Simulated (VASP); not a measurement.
# Mg16O15 (a cell with a defect) (vacancy hop of O) in VASP: further runs

Mg16O15 (a cell with a defect) (vacancy hop of O) is run at these levels: PBE; tasks: single point.

All numbers are computed with VASP 6.6.1; they aren't measurements. Logs are shortened: lines on timing, memory, paths and dates and some standing lists are left out, and cuts for length are marked.

### 1 The cell of the first run

The cell holds a defect, 31 atoms: a = 7.369 Å, b = 7.369 Å, c = 7.369 Å, α = 109.47°, β = 109.47°, γ = 109.47°.

### 2 Single point, PBE

Input file INCAR:

```
  PREC = Accurate
  ENCUT = 520
  EDIFF = 1E-6
  ISMEAR = -1
  SIGMA = 0.01
  LREAL = Auto
  LASPH = T
  NELM = 120
  ALGO = Normal
  ISIF = 2
  LWAVE = F
  LCHARG = F
  GGA = PE
  NBANDS = 82
  GGA_COMPAT = F
```

Input file KPOINTS:

```
regular mesh
0
Gamma
  1 1 1
```

Input file POSCAR:

```
Mg16O15
1.0
   -4.2543812300      4.2543812300      4.2543812300
    4.2543812300     -4.2543812300      4.2543812300
    4.2543812300      4.2543812300     -4.2543812300
Mg O
16 15
Direct
    0.0102517846      0.0092987671      0.0091297648
   -0.0026869947      0.2490024854      0.7484432701
    0.0144080882      0.5001779072      0.5000066719
   -0.0026846442      0.7486622209      0.2487508624
    0.2502031300     -0.0033627687      0.7545463903
    0.2501914949      0.2234116899      0.5235411167
    0.2501949032      0.5237412633      0.2232060196
    0.2502018372      0.7547443039     -0.0035854803
    0.5030889063      0.0015478162      0.5016374614
    0.4901511847      0.2492518753      0.2490840484
    0.5030907867      0.5018937854      0.0013319211
    0.4860038131      0.7359774150      0.7358078251
    0.7375522621     -0.0076933632      0.2448269075
    0.7375925735      0.2450265840     -0.0078687119
    0.7628463047      0.5049546300      0.7574674966
    0.7628001170      0.7576211030      0.5047381473
   -0.0071421667     -0.0034420987      0.4973558752
    0.2502011321      0.3832646657      0.3828086652
   -0.0070955089      0.4975711826     -0.0036119236
    0.0008034071      0.7505374642      0.7503877362
    0.2502001919     -0.0110360350      0.2475181332
    0.2502014846      0.2477390819     -0.0112002187
    0.2501999568      0.5036632554      0.7666316965
    0.2502007795      0.7667542760      0.5034124551
    0.4996088468     -0.0000607609     -0.0002110765
    0.5075325607      0.2538984970      0.7546900069
    0.5074868432      0.7548626525      0.2536780184
    0.7502128576     -0.0025611245      0.7526794913
    0.7501824184      0.2528670897      0.4972304750
    0.7501932308      0.4974236876      0.2526649451
    0.7502231999      0.7528893926     -0.0027468154
```

Potentials or basis: VASP PAW PBE potentials, release 64 (Mg, O).

Command:

```
$ cat potpaw_PBE.64/Mg/POTCAR potpaw_PBE.64/O/POTCAR > POTCAR
$ mpirun -np 1 vasp_gam > vasp.out
```

OUTCAR:

```text
PREC = Accurate
   ENCUT = 520
   EDIFF = 1E-6
   ISMEAR = -1
   LREAL = Auto
   LASPH = T
   NELM = 120
   ISIF = 2
   GGA = PE

 ion  position               nearest neighbor table
   1  0.010  0.009  0.009-  21 2.13  22 2.13  31 2.15  28 2.15  20 2.16  18 2.60  10 2.89   8 2.98
                             5 2.98   4 3.01   2 3.01  15 3.03  16 3.03  14 3.06  13 3.06   6 3.11
   2  0.997  0.249  0.748-  23 2.08  22 2.11  17 2.12  19 2.13  29 2.14  28 2.14   7 2.87   6 2.89
                            15 2.95  16 2.96   9 2.97   3 3.01   1 3.01  14 3.03  13 3.03   5 3.04
   3  0.014  0.500  0.500-  23 2.13  24 2.13  29 2.17  30 2.17  20 2.19  18 2.45  12 2.84   8 2.99
                             5 2.99   2 3.01   4 3.01  13 3.06  14 3.06  15 3.06  16 3.06   6 3.10
   4  0.997  0.749  0.249-  24 2.09  21 2.10  19 2.12  17 2.13  30 2.14  31 2.14   6 2.87   7 2.89
                            16 2.95  15 2.96  11 2.97   3 3.01   1 3.01  13 3.03  14 3.03   8 3.04
   5  0.250  0.997  0.755-  24 2.05  22 2.07  20 2.09  25 2.09  26 2.19  17 2.19   6 2.75   8 2.91
                            14 2.93  16 2.93   1 2.98  10 2.98   3 2.99  12 2.99   2 3.04  11 3.04
   6  0.250  0.223  0.524-  18 1.81  17 1.96  26 1.96  21 2.19  23 2.24   5 2.75   4 2.87   9 2.87
                             2 2.89  11 2.89  13 3.10  15 3.10   3 3.10  12 3.10   1 3.11  10 3.11
   7  0.250  0.524  0.223-  18 1.81  19 1.96  27 1.96  22 2.19  24 2.24   8 2.75   2 2.87  11 2.87
                             4 2.89   9 2.89  14 3.10  16 3.10   3 3.10  12 3.10   1 3.11  10 3.11
   8  0.250  0.755  0.996-  23 2.05  21 2.07  20 2.09  25 2.09  27 2.19  19 2.19   7 2.75   5 2.91
                            13 2.93  15 2.93   1 2.98  10 2.98   3 2.99  12 2.99   4 3.04   9 3.04
   9  0.503  0.002  0.502-  24 2.09  21 2.10  27 2.12  26 2.13  28 2.14  29 2.14   6 2.87   7 2.89
[... 16 lines left out ...]
  18  0.250  0.383  0.383-   7 1.81   6 1.81   3 2.45  12 2.45  10 2.60   1 2.60
  19  0.993  0.498  0.996-   7 1.96  15 2.03   4 2.12   2 2.13  14 2.14   8 2.19
  20  0.001  0.751  0.750-  15 2.09  16 2.09   8 2.09   5 2.09   1 2.16   3 2.19
  21  0.250  0.989  0.248-   8 2.07   4 2.10   9 2.10   1 2.13  10 2.13   6 2.19
  22  0.250  0.248  0.989-   5 2.07   2 2.11  11 2.11   1 2.13  10 2.13   7 2.19
  23  0.250  0.504  0.767-   8 2.05   2 2.08  11 2.08   3 2.13  12 2.13   6 2.24
  24  0.250  0.767  0.503-   5 2.05   4 2.09   9 2.09   3 2.13  12 2.13   7 2.24
  25  0.500  1.000  1.000-  13 2.09  14 2.09   8 2.09   5 2.09  10 2.16  12 2.19
  26  0.508  0.254  0.755-   6 1.96  14 2.03  11 2.12   9 2.13  15 2.14   5 2.19
  27  0.507  0.755  0.254-   7 1.96  13 2.03   9 2.12  11 2.13  16 2.14   8 2.19
  28  0.750  0.997  0.753-  14 2.13  16 2.13   9 2.14   2 2.14   1 2.15  12 2.17
  29  0.750  0.253  0.497-  15 2.13  13 2.13   2 2.14   9 2.14  10 2.15   3 2.17
  30  0.750  0.497  0.253-  16 2.13  14 2.13   4 2.14  11 2.14  10 2.15   3 2.17
  31  0.750  0.753  0.997-  13 2.13  15 2.13  11 2.14   4 2.14   1 2.15  12 2.17

  LATTYP: Found a body centered cubic cell.
 ALAT       =     8.5087624600

  Lattice vectors:

 A1 = (  -4.2543812300,   4.2543812300,   4.2543812300)
 A2 = (   4.2543812300,  -4.2543812300,   4.2543812300)
 A3 = (   4.2543812300,   4.2543812300,  -4.2543812300)

Analysis of symmetry for initial positions (statically):
=====================================================================
[... 179 lines left out ...]
  volume/ion in A,a.u.               =       9.94        67.05
  Fermi-wavevector in a.u.,A,eV,Ry     =   1.202278  2.271977 19.666858  1.445473
  Thomas-Fermi vector in A             =   2.338064
   LORBIT       =      0    0 simple, 1 ext, 2 COOP (PROOUT), +10 PAW based schemes
   GGA     = PE    functional components
   LHFCALC =     F    Hartree Fock is set to
   AEXX    =    0.0000 exact exchange contribution
   IVDW    =     0    specifies the selected vdW correction
   LEPSILON=     F    determine dielectric tensor
   LRPA    =     F    only Hartree local field effects (RPA)
 non-spin polarized calculation
  energy-cutoff  :      520.00
  volume of cell :      308.01
 maximum number of plane-waves:      4196
 NGX is ok and might be reduce to    54
   NGX = 27   NGY = 27   NGZ = 27

 number of electron     122.0000007 magnetization

 Free energy of the ion-electron system (eV)
  ---------------------------------------------------
  ext. energy  EPLUGINS =         0.00000000
  ---------------------------------------------------
  free energy    TOTEN  =      -175.86347267 eV

  energy without entropy =     -175.86347267  energy(sigma->0) =     -175.86347267

 E-fermi :   5.4924     XC(G=0): -10.8214

 val. band max:        5.2307997100   @ k =   0.0000   0.0000   0.0000
 cond. band min:       7.7765633136   @ k =   0.0000   0.0000   0.0000
 fundamental gap:      2.5457636036
 Fermi energy:         5.4923862155

 k-point     1 :       0.0000    0.0000    0.0000
  band No.  band energies     occupation
      1     -14.3394      2.00000
      2     -13.5426      2.00000
      3     -13.4883      2.00000
      4     -13.4043      2.00000
      5     -13.3412      2.00000
      6     -13.2012      2.00000
[... 65 lines left out ...]
     72      11.9632      0.00000
     73      11.9678      0.00000
 [bands above 73 left out]

------------------------ aborting loop because EDIFF is reached ----------------------------------------

  FORCE on cell =-STRESS in cart. coord.  units (eV):
  Direction    XX          YY          ZZ          XY          YZ          ZX
  --------------------------------------------------------------------------------------
  -------------------------------------------------------------------------------------
  Total        8.1981307     13.7046517     13.7052429      0.0035446     -5.4763454     -0.0020917
  in kB       42.6438311     71.2868430     71.2899183      0.0184380    -28.4860487     -0.0108802
  external PRESSURE =      61.7401975 kB  Pullay stress =       0.0000000 kB

 VOLUME and BASIS-vectors are now :
 -----------------------------------------------------------------------------
  energy-cutoff  :      520.00
  volume of cell :      308.01
      direct lattice vectors                 reciprocal lattice vectors
    -4.254381230  4.254381230  4.254381230     0.000000000  0.117525904  0.117525904
     4.254381230 -4.254381230  4.254381230     0.117525904  0.000000000  0.117525904
     4.254381230  4.254381230 -4.254381230     0.117525904  0.117525904  0.000000000

 POSITION                                       TOTAL-FORCE (eV/Angst)
 -----------------------------------------------------------------------------------
      0.03479      0.04290      0.04433        -0.015614      0.000514      0.005680
      0.00056      6.36776      2.11814         0.000439      0.004332     -0.001698
      4.19387      0.06057      0.06203         0.022563      0.003614      0.009581
      0.00042      2.11615      6.36977         0.000682      0.004864     -0.000982
      6.38574      0.03451      2.09441        -0.005527      0.003384     -0.003889
      2.11341      2.34127     -0.21246         0.000597     -0.001732      0.002815
[... 23 lines left out ...]
     -0.00045      2.15031      4.23290         0.000743      0.000452      0.002290
      4.25404      4.23135      2.15212         0.000182     -0.000444     -0.002547
 -----------------------------------------------------------------------------------
    total drift:                               -0.008090     -0.002030     -0.002091

  FREE ENERGIE OF THE ION-ELECTRON SYSTEM (eV)
  ---------------------------------------------------
  free  energy   TOTEN  =      -175.8634726695 eV

  energy  without entropy=     -175.8634726695  energy(sigma->0) =     -175.86347267
```

It took 77 s on 1 thread of Intel Xeon 6975P-C, shared host; peak memory 0.39 GiB.

What came out:

| Quantity | Value |
| --- | --- |
| Free energy | -175.8635 eV |
| Pressure | 6.2 GPa |
| Largest force | 0.067 eV/Å |
| Band gap on the k mesh | 2.55 eV |

Forces in eV/Å, atoms in the order of the input:
```
Mg  -0.016  0.001  0.006
Mg   0.000  0.004 -0.002
Mg   0.023  0.004  0.010
Mg   0.001  0.005 -0.001
Mg  -0.006  0.003 -0.004
Mg   0.001 -0.002  0.003
Mg  -0.002 -0.034  0.035
Mg  -0.004 -0.002  0.002
Mg   0.001  0.001 -0.005
Mg  -0.016 -0.005  0.000
Mg   0.000  0.001 -0.005
Mg   0.022 -0.010 -0.004
Mg  -0.001  0.001 -0.008
Mg   0.000 -0.008  0.000
Mg  -0.001  0.008 -0.001
Mg   0.000  0.000  0.009
O   -0.001  0.007  0.002
O   -0.006  0.047 -0.047
O   -0.002 -0.003  0.005
O    0.003  0.000  0.003
O    0.012  0.003 -0.004
O    0.003 -0.006  0.006
O   -0.014 -0.006  0.006
O    0.001  0.002 -0.002
O    0.003 -0.005 -0.002
O   -0.002 -0.003 -0.006
O   -0.002 -0.005  0.003
O    0.001 -0.002  0.000
O    0.000  0.003  0.001
O    0.001  0.000  0.002
O    0.000  0.000 -0.003
```

Caveat: the k points lie up to 1.04 Å⁻¹ apart.

### 3 Single point, PBE

Input file INCAR:

```
SYSTEM = Mg16O15
PREC = Accurate ; ENCUT = 520
EDIFF = 1E-6 ; ISMEAR = -1
SIGMA = 0.01 ; LREAL = Auto
LASPH = .TRUE. ; NELM = 120
ALGO = Normal ; ISIF = 2
LWAVE = .FALSE. ; LCHARG = .FALSE.
GGA = PE ; NBANDS = 82
NELECT = 120.0 ; GGA_COMPAT = .FALSE.
```

Input file KPOINTS:

```
Automatic mesh
0
G
  1 1 1
  0 0 0
```

Input file POSCAR:

```
Mg16O15
1.0
   -4.2543812300      4.2543812300      4.2543812300
    4.2543812300     -4.2543812300      4.2543812300
    4.2543812300      4.2543812300     -4.2543812300
Mg O
16 15
Direct
    0.0112077403     -0.0000778021     -0.0007002193
   -0.0015420574      0.2504274870      0.7495634095
    0.0155532606      0.5126243705      0.5120086523
   -0.0015579234      0.7501362307      0.2498634801
    0.2495223024     -0.0006208894      0.7527034666
    0.2495225375      0.2243451981      0.5232274401
    0.2495220674      0.5238573789      0.2238066944
    0.2495241829      0.7532806363     -0.0011834859
    0.5006038211      0.0012174508      0.5009442936
    0.4878382749      0.2382377002      0.2376148129
    0.5005881901      0.5014923169      0.0006284110
    0.4834929896      0.7465950577      0.7459791045
    0.7290230547     -0.0169348951      0.2467285942
    0.7290286959      0.2473305619     -0.0175288711
    0.7700223189      0.5035650037      0.7672279054
    0.7700164426      0.7678242319      0.5029651515
   -0.0094627157      0.0013578943      0.4914785222
    0.2495223024      0.3847148179      0.3839438479
   -0.0094945652      0.4920448796      0.0007646235
   -0.0097336129      0.7458207971      0.7451843943
    0.2495230076     -0.0129699237      0.2436083990
    0.2495231251      0.2442220017     -0.0135467409
    0.2495231251      0.5083818029      0.7695456338
    0.2495231251      0.7701300901      0.5077768971
    0.5087798632      0.0050777067      0.0044415390
    0.5085081433      0.2603443227      0.7504634229
    0.5085388175      0.7510619823      0.2597813737
    0.7496992694     -0.0032050489      0.7540419691
    0.7493479845      0.2544692028      0.4960190180
    0.7493458690      0.4966191053      0.2538658248
    0.7496975065      0.7546444069     -0.0038057238
```

Potentials or basis: VASP PAW PBE potentials, release 64 (Mg, O).

Command:

```
$ cat potpaw_PBE.64/Mg/POTCAR potpaw_PBE.64/O/POTCAR > POTCAR
$ mpirun -np 1 vasp_gam > vasp.out
```

OUTCAR:

```text
SYSTEM = Mg16O15
   PREC = Accurate
   ENCUT = 520
   EDIFF = 1E-6
   ISMEAR = -1
   LREAL = Auto
   LASPH = .TRUE.
   NELM = 120
   ISIF = 2
   GGA = PE
   NELECT = 120.0

 ion  position               nearest neighbor table
   1  0.011  1.000  0.999-  20 2.08  22 2.11  21 2.11  28 2.14  31 2.15  18 2.68  10 2.87   5 2.92
                             8 2.92  16 2.99  15 2.99   2 3.01   4 3.01   6 3.16   7 3.16  12 3.18
   2  0.998  0.250  0.750-  23 2.08  22 2.10  17 2.13  19 2.13  29 2.16  28 2.16   7 2.86   6 2.88
                            15 2.90  16 2.91   9 3.00   3 3.01   1 3.01   5 3.02  11 3.02   8 3.03
   3  0.016  0.513  0.512-  20 2.10  24 2.11  23 2.11  30 2.17  29 2.17  18 2.52  12 2.82   5 2.93
                             8 2.93   4 3.01   2 3.01  16 3.01  15 3.01   7 3.15   6 3.16  10 3.18
[... 352 lines left out ...]
  external PRESSURE =     -39.5220370 kB  Pullay stress =       0.0000000 kB

 VOLUME and BASIS-vectors are now :
 -----------------------------------------------------------------------------
  energy-cutoff  :      520.00
  volume of cell :      308.01
      direct lattice vectors                 reciprocal lattice vectors
    -4.254381230  4.254381230  4.254381230     0.000000000  0.117525904  0.117525904
     4.254381230 -4.254381230  4.254381230     0.117525904  0.000000000  0.117525904
     4.254381230  4.254381230 -4.254381230     0.117525904  0.117525904  0.000000000

 POSITION                                       TOTAL-FORCE (eV/Angst)
 -----------------------------------------------------------------------------------
      8.45777      0.04503      0.05033        -0.033130      0.006559      0.005107
      0.00652      6.37134      2.12431        -0.003949     -0.000366      0.008861
      4.29301      0.06355      0.06879         0.032309      0.013885      0.011591
      0.00663      2.11940      6.37610        -0.005322      0.007681      0.001336
      6.39246      0.01211      2.11102        -0.001330      0.001896     -0.001896
      2.11890      2.33312     -0.21000        -0.021124      0.014121     -0.014121
[... 23 lines left out ...]
      0.00485      2.15524      4.22077         0.004147      0.002349      0.001254
      4.25924      4.21714      2.16185         0.004407     -0.001606     -0.001602
 -----------------------------------------------------------------------------------
    total drift:                               -0.012727     -0.033618     -0.033659

  FREE ENERGIE OF THE ION-ELECTRON SYSTEM (eV)
  ---------------------------------------------------
  free  energy   TOTEN  =      -186.5636120566 eV

  energy  without entropy=     -186.5636120566  energy(sigma->0) =     -186.56361206
```

OSZICAR:

```text
N       E                     dE             d eps       ncg     rms          rms(c)
DAV:   1     0.112478088128E+04    0.11248E+04   -0.67044E+04   172   0.142E+03
DAV:   2    -0.832301070458E+02   -0.12080E+04   -0.11392E+04   232   0.321E+02
DAV:   3    -0.209906520156E+03   -0.12668E+03   -0.12553E+03   192   0.111E+02
DAV:   4    -0.212087501198E+03   -0.21810E+01   -0.21754E+01   208   0.159E+01
DAV:   5    -0.212105996848E+03   -0.18496E-01   -0.18483E-01   208   0.151E+00    0.285E+01
DAV:   6    -0.187290182187E+03    0.24816E+02   -0.11279E+02   192   0.333E+01    0.931E+00
DAV:   7    -0.186847828271E+03    0.44235E+00   -0.19277E+00   200   0.541E+00    0.559E+00
DAV:   8    -0.186563639231E+03    0.28419E+00   -0.71828E-01   200   0.434E+00    0.780E-01
DAV:   9    -0.186561866326E+03    0.17729E-02   -0.81612E-02   200   0.999E-01    0.359E-01
DAV:  10    -0.186562852051E+03   -0.98572E-03   -0.81581E-03   200   0.387E-01    0.167E-01
DAV:  11    -0.186563398133E+03   -0.54608E-03   -0.14917E-03   184   0.180E-01    0.903E-02
DAV:  12    -0.186563590617E+03   -0.19248E-03   -0.59408E-04   192   0.109E-01    0.250E-02
DAV:  13    -0.186563614042E+03   -0.23425E-04   -0.20804E-04   200   0.584E-02    0.183E-02
DAV:  14    -0.186563611658E+03    0.23842E-05   -0.33979E-05   192   0.293E-02    0.762E-03
DAV:  15    -0.186563612254E+03   -0.59682E-06   -0.12540E-05   184   0.134E-02    0.373E-03
DAV:  16    -0.186563612057E+03    0.19788E-06   -0.20122E-06   136   0.647E-03
   1 F= -.18656361E+03 E0= -.18656361E+03  d E =-.735670E-14
```

Wall time 98 s (1 thread of Intel Xeon 6975P-C, shared host); peak memory 0.4 GiB.

Results:

```yaml
Free_energy: -186.5636 eV
Largest_force: 0.065 eV/Å
```

Forces on the atoms (eV/Å):
```
Mg  -0.033  0.007  0.005
Mg  -0.004  0.000  0.009
Mg   0.032  0.014  0.012
Mg  -0.005  0.008  0.001
Mg  -0.001  0.002 -0.002
Mg  -0.021  0.014 -0.014
Mg  -0.024 -0.043  0.043
Mg  -0.003 -0.003  0.003
Mg  -0.005 -0.001 -0.008
Mg  -0.033 -0.005 -0.007
Mg  -0.004 -0.009  0.000
Mg   0.032 -0.012 -0.014
Mg   0.000  0.007 -0.017
Mg   0.000 -0.016  0.007
Mg   0.000  0.017 -0.007
Mg   0.000 -0.007  0.016
O    0.002  0.001  0.001
O    0.015  0.034 -0.034
O    0.002  0.000  0.006
O   -0.002  0.015  0.012
O    0.027  0.001 -0.001
O    0.024 -0.001  0.001
O   -0.010  0.004 -0.004
O   -0.009 -0.007  0.007
O   -0.002 -0.012 -0.015
O    0.002 -0.001 -0.001
O    0.002 -0.006  0.000
O    0.004 -0.001 -0.002
O    0.004  0.002  0.002
O    0.004  0.002  0.001
O    0.004 -0.002 -0.002
```

Caveat: the k points lie up to 1.04 Å⁻¹ apart; the cell carries a net charge on a neutralising background, which shifts energy and pressure; the cell is charged against a uniform background, so pressure and absolute levels hang on convention.
